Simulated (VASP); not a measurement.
TePdSe, 3 atoms in the cell. The cell holds a slab with vacuum, 3 atoms: a = 3.684 Å, b = 3.684 Å, c = 23.630 Å, α = 90.00°, β = 90.00°, γ = 120.00°. 

| Property | Result |
| --- | --- |
| Program | VASP 6.6.1 |
| Task | single point |
| Functional | PBE |
| Dispersion | D3(BJ) |
| Potentials or basis | VASP PAW PBE potentials, release 64 (Pd, Se, Te) |
| Cutoff | 400 eV |
| k mesh | 9 × 9 × 1 |
| Occupations | gaussian, width 0.1 eV |
| Spin | no spin polarisation |
| Dipole correction | yes |
| Further INCAR settings | ALGO = Normal; EDIFF = 1e-06; NBANDS = 18; NELMDL = -8 |

Potentials or basis: VASP PAW PBE potentials, release 64 (Pd, Se, Te).

The run is started by

```console
$ cat potpaw_PBE.64/Pd/POTCAR potpaw_PBE.64/Se/POTCAR potpaw_PBE.64/Te/POTCAR > POTCAR
$ mpirun -np 1 vasp_std > vasp.out
```

Hardware: 1 thread of Intel(R) Xeon(R) Processor (Emerald Rapids) (shared host).

Problem. Estimate the wall time of this run.

Solution. Run time: 67 s on 1 thread of Intel(R) Xeon(R) Processor (Emerald Rapids) (shared host), peak memory 0.3 GiB. Counts: scf iterations 28, k points 12.
